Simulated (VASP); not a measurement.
Runs of VASP 6.6.1 on GaN. The structure is that of space group F-43m (No. 216), or close to it. The cells are those of the table. 

| level | spin | cell | k mesh | gap on the mesh (eV) | pressure (GPa) |
| --- | --- | --- | --- | --- | --- |
| PBE | off | a = 3.245, b = 3.245, c = 3.180 Å, angles 60.7, 60.7, 58.7°, 2 atoms | 6 × 6 × 6 | (a) | (b) |
| PBE | off | a = 3.149, b = 3.149, c = 3.180 Å, angles 59.7, 59.7, 60.7°, 2 atoms | 6 × 6 × 6 | 1.83 | 10.4 |
| PBE | off | a = 3.133, b = 3.133, c = 3.180 Å, angles 59.5, 59.5, 61.0°, 2 atoms | 6 × 6 × 6 | (c) | 12.5 |
| PBE | off | a = 3.196, b = 3.196, c = 3.180 Å, angles 60.2, 60.2, 59.7°, 2 atoms | 6 × 6 × 6 | 1.68 | 4.3 |
| r2SCAN | non-collinear, zero start, SOC | a = 3.180 Å, angles 60.0°, 2 atoms | 10 × 10 × 10 | - | 1.1 |

Alike in all rows: task single point; potentials or basis VASP PAW PBE potentials, release 64 (Ga_d, N); cutoff (eV) 520; smearing gaussian 0.01 eV.

Q: Fill in the values left out.

A: (a) 1.44; (b) -1.0; (c) 1.87.

Caveats: the structure was generated, so it needn't be the stable form of GaN; the cell stands under pressure (at least some runs); the stress differs along the axes, from -5 to 1 GPa (at least some runs); the PAW data sets were made with another functional, which shifts forces and pressure a little (at least some runs).

A k mesh can miss the band edges, and rows without SOC leave out spin-orbit coupling on Ga.

Wall times with 2 atoms in the input: PBE single point (4 runs), 18 to 20 s each; r2SCAN single point with spin-orbit coupling, 11 min. They ran on one MPI rank of Intel Xeon 8259CL. Launch command of the longest: `mpirun -np 1 vasp_ncl > vasp.out`. This isn't a like-for-like benchmark. The hosts were shared, so the times are rough.
